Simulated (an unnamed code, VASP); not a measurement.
BaTiO3 in VASP and in the unnamed code

The input INCAR:

```
SYSTEM = BaTiO3
PREC = Accurate
ENCUT = 1340
EDIFF = 1E-6
ISMEAR = -1
SIGMA = 0.05
LREAL = .FALSE.
LASPH = .TRUE.
NELM = 120
ALGO = Normal
ISIF = 2
LWAVE = .FALSE.
LCHARG = .FALSE.
GGA = PS
NBANDS = 28
GGA_COMPAT = .FALSE.
```

File KPOINTS:

```
Automatic mesh
0
G
  6 6 6
  0 0 0
```

POSCAR

```
BaTiO3
1.0
    2.8556402745      1.6487046811      2.3183934932
   -2.8556402745      1.6487046811      2.3183934932
    0.0000000000     -3.2974093623      2.3183934932
Ba Ti O
1 1 3
Direct
    0.0000000000      0.0000000000      0.0000000000
    0.4845000000      0.4845000000      0.4845000000
    0.5086000000      0.0175000000      0.5086000000
    0.0175000000      0.5086000000      0.5086000000
    0.5086000000      0.5086000000      0.0175000000
```

File input.yaml:

```yaml
crystal:
  lattice:
    - [2.8556402745, 1.6487046811, 2.3183934932]
    - [-2.8556402745, 1.6487046811, 2.3183934932]
    - [0.0, -3.2974093623, 2.3183934932]
  atoms:
    - { symbol: Ba, position: [0.0, 0.0, 0.0] }
    - { symbol: Ti, position: [0.4845, 0.4845, 0.4845] }
    - { symbol: O, position: [0.5086, 0.0175, 0.5086] }
    - { symbol: O, position: [0.0175, 0.5086, 0.5086] }
    - { symbol: O, position: [0.5086, 0.5086, 0.0175] }
hamiltonian:
  xc: pbesol
  pseudopotentials: { kind: paw }
kpoints:
  mp_grid: { grid: [6, 6, 6] }
  band_path:
    path:
      - [0.0, 0.0, 0.0]
      - [0.4981144002, -0.5018855998, 0.4981144002]
      - [0.5, -0.5, 0.5]
      - [0.4962288004, 0.4962288004, 0.4962288004]
      - [0.0, 0.0, 0.0]
      - [0.5, -0.5, 0.0]
      - [0.5018855998, -0.4981144002, -0.4981144002]
      - [0.5037711996, -0.4962288004, -0.4962288004]
      - [0.5, 0.0, 0.0]
      - [0.5, -0.5, 0.5]
    npoints: 14
scf:
  occupations: { method: fermi_dirac, width: 0.05 }
  n_extra_bands: 12
output:
  forces: true
  stress: true
  eigenvalues: true
  fatbands: true
```

Alike in both runs: functional PBEsol; k mesh 6 × 6 × 6; occupations fermi-dirac, width 0.05 eV; no spin polarisation.

|  | VASP | unnamed code |
| --- | --- | --- |
| version | VASP 6.6.1 | unnamed code |
| potentials or method | VASP PAW PBE potentials, release 64 (Ba_sv, Ti_sv, O_h) | unnamed-code PAW |
| plane-wave cutoff (eV) | 1340 | 420 |
| valence electrons in the cell | 40 | 40 |
| task | single point | band structure |

|  | VASP | unnamed code | unnamed code less VASP |
| --- | --- | --- | --- |
| gap on the k mesh at the Fermi level (eV) | 2.29 | 2.33 | +0.047 |
| least direct gap on the mesh (eV) | 2.72 | 2.74 | +0.012 |
| pressure (GPa) | -3.0 | -4.5 | -1.54 |
| traceless stress, the component that is largest in VASP (GPa) | 1.53 | 1.51 | -0.017 |
| rms of the force components (eV/Å) | 0.058 | 0.071 | +0.0128 |

VASP's potentials were made for PBE, not for PBEsol. Atom by atom the forces differ by 0.013 eV/Å (rms over components).

Neither program's run includes spin-orbit coupling.

Run times:

|  | VASP | unnamed code |
| --- | --- | --- |
| wall time | not given | 40 s |
| run on | 1 core | 1 thread |
| processor | Intel Xeon Platinum 8488C (Sapphire Rapids) | Intel Xeon at 2.3 GHz |
| launch command | `mpirun -np 1 vasp_std > vasp.out` | `dft run input.yaml --threads 1 --pin off --max-ram 3584MiB --backend cpu --events-out ev --progress --plain --runs-dir out` |

Each run was timed once on a shared host, so it is rough. A time includes anything else that the run computed. The unnamed code was a development build.
